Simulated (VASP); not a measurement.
# TiAs3 (Pm-3m) in VASP: a series of runs

TiAs3 is run at these levels: PBE; tasks: single point.

Everything below comes from runs of VASP 6.6.1. Logs are shortened: lines on timing, memory, paths and dates and some standing lists are left out, and cuts for length are marked.

## (1) The cell of the first run

It takes space group Pm-3m (No. 221, cubic). The conventional cell has a = 4.874 Å, b = 4.874 Å, c = 4.874 Å, α = 90.00°, β = 90.00°, γ = 90.00°. Ti (site symmetry m-3m) has 6 As at 2.44 Å within 3.2 Å. Within 3.2 Å of As (site symmetry 4/mmm) lie 2 Ti at 2.44 Å.

## (2) Single point, PBE

Input file INCAR:

```
SYSTEM = TiAs3
PREC = Accurate ; ENCUT = 500
EDIFF = 1E-6 ; ISMEAR = 0
SIGMA = 0.1 ; LREAL = .False.
LASPH = .True. ; NELM = 120
ALGO = Normal ; ISIF = 2
LWAVE = .False. ; LCHARG = .True.
GGA = PE ; LELF = .True.
LVHAR = .True. ; NBANDS = 22
GGA_COMPAT = .False.
```

Input file KPOINTS:

```
Automatic mesh
0
Gamma
  4 4 4
  0 0 0
```

Input file POSCAR:

```
TiAs3
1.0
    4.8739535606      0.0000000000      0.0000000000
    0.0000000000      4.8739535606      0.0000000000
    0.0000000000      0.0000000000      4.8739535606
Ti As
1 3
Direct
    0.0000000000      0.0000000000      0.0000000000
    0.5000000000      0.0000000000      0.0000000000
    0.0000000000      0.5000000000      0.0000000000
    0.0000000000      0.0000000000      0.5000000000
```

Potentials or basis: VASP PAW PBE potentials, release 64 (Ti_sv, As).

Run with:

```console
$ cat potpaw_PBE.64/Ti_sv/POTCAR potpaw_PBE.64/As/POTCAR > POTCAR
$ mpirun -np 1 vasp_std > vasp.out
```

OUTCAR:

```text
SYSTEM = TiAs3
   PREC = Accurate
   ENCUT = 500
   EDIFF = 1E-6
   ISMEAR = 0
   LREAL = .False.
   LASPH = .True.
   NELM = 120
   ISIF = 2
   GGA = PE

 ion  position               nearest neighbor table
   1  0.000  0.000  0.000-   2 2.44   3 2.44   4 2.44   4 2.44   3 2.44   2 2.44
   2  0.500  0.000  0.000-   1 2.44   1 2.44
   3  0.000  0.500  0.000-   1 2.44   1 2.44
   4  0.000  0.000  0.500-   1 2.44   1 2.44

  LATTYP: Found a simple cubic cell.
 ALAT       =     4.8739535606

  Lattice vectors:

 A1 = (   4.8739535606,   0.0000000000,   0.0000000000)
 A2 = (   0.0000000000,   4.8739535606,   0.0000000000)
 A3 = (   0.0000000000,   0.0000000000,   4.8739535606)

Analysis of symmetry for initial positions (statically):
=====================================================================
 Subroutine PRICEL returns:
 Original cell was already a primitive cell.

 Routine SETGRP: Setting up the symmetry group for a
 simple cubic supercell.

 Subroutine GETGRP returns: Found 48 space group operations
 (whereof 48 operations were pure point group operations)
 out of a pool of 48 trial point group operations.

The static configuration has the point symmetry O_h .

Analysis of symmetry for dynamics (positions and initial velocities):
=====================================================================
 Subroutine PRICEL returns:
 Original cell was already a primitive cell.

 Routine SETGRP: Setting up the symmetry group for a
 simple cubic supercell.

 Subroutine GETGRP returns: Found 48 space group operations
 (whereof 48 operations were pure point group operations)
 out of a pool of 48 trial point group operations.

The dynamic configuration has the point symmetry O_h .

 Subroutine INISYM returns: Found 48 space group operations
 (whereof 48 operations are pure point group operations),
 and found     1 'primitive' translations

----------------------------------------------------------------------------------------

                                     Primitive cell

  volume of cell :     115.7828

  direct lattice vectors                    reciprocal lattice vectors
     4.873953561  0.000000000  0.000000000     0.205172246  0.000000000  0.000000000
     0.000000000  4.873953561  0.000000000     0.000000000  0.205172246  0.000000000
     0.000000000  0.000000000  4.873953561     0.000000000  0.000000000  0.205172246

  length of vectors
     4.873953561  4.873953561  4.873953561     0.205172246  0.205172246  0.205172246
[... 70 lines left out ...]
   EDIFF  = 0.1E-05   stopping-criterion for ELM
   LREAL  =      F    real-space projection
   EDIFFG = 0.1E-04   stopping-criterion for IOM
   NSW    =      0    number of steps for IOM
   IBRION =     -1    ionic relax: 0-MD 1-quasi-New 2-CG
   NFREE  =      0    steps in history (QN), initial steepest desc. (CG)
   ISIF   =      2    stress and relaxation
   ISYM   =      2    0-nonsym 1-usesym 2-fastsym
   POTIM  = 0.5000    time-step for ionic-motion
   TEBEG  =    0.0;   TEEND  =   0.0 temperature during run
   PSTRESS=    0.0 pullay stress
   NELECT =      27.0000    total number of electrons
   NUPDOWN=      -1.0000    fix difference up-down
   EMIN   =  10.00;   EMAX   =-10.00  energy-range for DOS
   EFERMI =   0.00;   METHOD = LEGACY
   ISMEAR =     0;   SIGMA  =   0.10  broadening in eV -4-tet -1-fermi 0-gaus
   EFERMI_NEDOS =   21; number of points for ismear=-14 and -15
   IALGO  =     38    algorithm
   IMIX   =      4    mixing-type and parameters
     AMIX     =   0.40;   BMIX     =  1.00
     AMIX_MAG =   1.60;   BMIX_MAG =  1.00
  volume/ion in A,a.u.               =      28.95       195.34
  Fermi-wavevector in a.u.,A,eV,Ry     =   1.007662  1.904204 13.815109  1.015382
  Thomas-Fermi vector in A             =   2.140480
   LORBIT       =      0    0 simple, 1 ext, 2 COOP (PROOUT), +10 PAW based schemes
   GGA     = PE    functional components
   LHFCALC =     F    Hartree Fock is set to
   AEXX    =    0.0000 exact exchange contribution
   IVDW    =     0    specifies the selected vdW correction
   LEPSILON=     F    determine dielectric tensor
   LRPA    =     F    only Hartree local field effects (RPA)
 non-spin polarized calculation
 Gauss-broadening in eV      SIGMA  =   0.10
  energy-cutoff  :      500.00
  volume of cell :      115.78
 maximum number of plane-waves:      3016
 NGX is ok and might be reduce to    36

 number of electron      27.0000008 magnetization

 Free energy of the ion-electron system (eV)
  ---------------------------------------------------
  ext. energy  EPLUGINS =         0.00000000
  ---------------------------------------------------
  free energy    TOTEN  =       -21.31911249 eV

  energy without entropy =      -21.28379812  energy(sigma->0) =      -21.30145531

 E-fermi :   2.3673     XC(G=0):  -8.3730

 val. band max:        2.3509263202   @ k =   0.2500   0.2500   0.0000
 cond. band min:       2.3946219436   @ k =   0.2500   0.0000   0.0000
 fundamental gap:      0.0436956234
 Fermi energy:         2.3673036519

 k-point     1 :       0.0000    0.0000    0.0000
  band No.  band energies     occupation
      1     -54.1280      2.00000
      2     -30.4596      2.00000
      3     -30.4596      2.00000
      4     -30.4596      2.00000
      5      -9.4231      2.00000
      6      -7.2495      2.00000
[... 239 lines left out ...]
     21       9.8898      0.00000
     22       9.9053      0.00000

------------------------ aborting loop because EDIFF is reached ----------------------------------------

  FORCE on cell =-STRESS in cart. coord.  units (eV):
  Direction    XX          YY          ZZ          XY          YZ          ZX
  --------------------------------------------------------------------------------------
  -------------------------------------------------------------------------------------
  Total        0.0548159      0.0548159      0.0548159      0.0000000      0.0000000      0.0000000
  in kB        0.7585303      0.7585303      0.7585303      0.0000000      0.0000000      0.0000000
  external PRESSURE =       0.7585303 kB  Pullay stress =       0.0000000 kB

 VOLUME and BASIS-vectors are now :
 -----------------------------------------------------------------------------
  energy-cutoff  :      500.00
  volume of cell :      115.78
      direct lattice vectors                 reciprocal lattice vectors
     4.873953561  0.000000000  0.000000000     0.205172246  0.000000000  0.000000000
     0.000000000  4.873953561  0.000000000     0.000000000  0.205172246  0.000000000
     0.000000000  0.000000000  4.873953561     0.000000000  0.000000000  0.205172246

 POSITION                                       TOTAL-FORCE (eV/Angst)
 -----------------------------------------------------------------------------------
      0.00000      0.00000      0.00000         0.000000      0.000000      0.000000
      2.43698      0.00000      0.00000         0.000000      0.000000      0.000000
      0.00000      2.43698      0.00000         0.000000      0.000000      0.000000
      0.00000      0.00000      2.43698         0.000000      0.000000      0.000000
 -----------------------------------------------------------------------------------
    total drift:                                0.000000     -0.000000     -0.000000

  FREE ENERGIE OF THE ION-ELECTRON SYSTEM (eV)
  ---------------------------------------------------
  free  energy   TOTEN  =       -21.3191124948 eV

  energy  without entropy=      -21.2837981182  energy(sigma->0) =      -21.30145531
```

OSZICAR:

```text
N       E                     dE             d eps       ncg     rms          rms(c)
DAV:   1     0.198611767095E+03    0.19861E+03   -0.11170E+04   440   0.104E+03
DAV:   2    -0.331507152762E+01   -0.20193E+03   -0.19460E+03   478   0.273E+02
DAV:   3    -0.218695326925E+02   -0.18554E+02   -0.18034E+02   738   0.784E+01
DAV:   4    -0.225071738141E+02   -0.63764E+00   -0.63031E+00   538   0.134E+01
DAV:   5    -0.225295771873E+02   -0.22403E-01   -0.22384E-01   636   0.217E+00    0.124E+01
DAV:   6    -0.219563243655E+02    0.57325E+00   -0.40365E+00   500   0.233E+01    0.668E+00
DAV:   7    -0.215167645504E+02    0.43956E+00   -0.55284E+00   566   0.158E+01    0.482E+00
DAV:   8    -0.213108865431E+02    0.20588E+00   -0.49026E-01   478   0.809E+00    0.618E-01
DAV:   9    -0.213178680520E+02   -0.69815E-02   -0.42423E-02   604   0.120E+00    0.472E-01
DAV:  10    -0.213187994488E+02   -0.93140E-03   -0.38218E-03   482   0.634E-01    0.127E-01
DAV:  11    -0.213189014734E+02   -0.10202E-03   -0.50940E-04   546   0.146E-01    0.483E-02
DAV:  12    -0.213191104907E+02   -0.20902E-03   -0.31642E-04   510   0.108E-01    0.324E-02
DAV:  13    -0.213191096407E+02    0.85004E-06   -0.36277E-05   542   0.594E-02    0.107E-02
DAV:  14    -0.213191125473E+02   -0.29066E-05   -0.73681E-06   464   0.139E-02    0.641E-03
DAV:  15    -0.213191124948E+02    0.52464E-07   -0.68155E-07   378   0.684E-03
   1 F= -.21319112E+02 E0= -.21301455E+02  d E =-.353144E-01
```

stdout:

```text
POSCAR found type information on POSCAR TiAs
 POSCAR found :  2 types and       4 ions
 scaLAPACK will be used
 LDA part: xc-table for (Slater+PW92), standard interpolation
 POSCAR, INCAR and KPOINTS ok, starting setup
 FFT: planning ... GRIDC
 FFT: planning ... GRID_SOFT
 FFT: planning ... GRID
 WAVECAR not read
 entering main loop
```

Run time: 43 s. Hardware: 1 thread of Intel Xeon (Emerald Rapids), shared host; peak memory 0.21 GiB.

Results:

- Free energy: -21.3191 eV
- Pressure: 0.1 GPa
- Band gap on the k mesh: zero (an odd number of electrons rules out a gap without spin polarisation)

Caveat: an odd number of electrons without spin polarisation forces a metal; a magnetic or distorted state may lie lower.

## (3) Single point, PBE

Input file INCAR:

```
ALGO = Normal
EDIFF = 1E-6
ENCUT = 500
GGA = PE
GGA_COMPAT = F
ISIF = 2
ISMEAR = 0
LASPH = T
LCHARG = F
LREAL = F
LWAVE = F
NBANDS = 22
NELM = 120
PREC = Accurate
SIGMA = 0.1
```

Input file KPOINTS:

```
k-points
0
Gamma
  10 10 10
```

Input file POSCAR:

```
TiAs3
1.0
    4.8757839978      0.0000000000      0.0000000000
    0.0000000000      4.8757839978      0.0000000000
    0.0000000000      0.0000000000      4.8757839978
Ti As
1 3
Direct
    0.0000000000      0.0000000000      0.0000000000
    0.5000000000      0.0000000000      0.0000000000
    0.0000000000      0.5000000000      0.0000000000
    0.0000000000      0.0000000000      0.5000000000
```

Potentials or basis: VASP PAW PBE potentials, release 64 (Ti_sv, As).

Run with:

```console
$ cat potpaw_PBE.64/Ti_sv/POTCAR potpaw_PBE.64/As/POTCAR > POTCAR
$ mpirun -np 1 vasp_std > vasp.out
```

It took 2 min on 1 thread of Intel Xeon 8481C, shared host; peak memory 0.28 GiB.

The run converged. Its results:

```
Free energy            : -21.3031 eV
Pressure               : 0.0 GPa
Band gap on the k mesh : zero (an odd number of electrons rules out a gap without spin polarisation)
```

Levels at points of the mesh, in eV from the Fermi level:
```tsv
k point	band 11	band 12	band 13	band 14	band 15	band 16
(0.00, 0.00, 0.00)	0.37	0.37	0.37	0.50	0.50	0.50
(0.50, 0.00, 0.00)	-1.79	-1.79	-1.26	-0.38	0.54	1.24
(0.50, 0.50, 0.00)	-1.70	-1.70	-1.46	-0.75	-0.75	2.33
(0.50, 0.50, 0.50)	-3.53	-2.37	-2.37	2.37	2.37	2.37
```

Caveat: an odd number of electrons without spin polarisation forces a metal; a magnetic or distorted state may lie lower.

The gap in the log of VASP goes by the Fermi energy; the results here count the filled bands.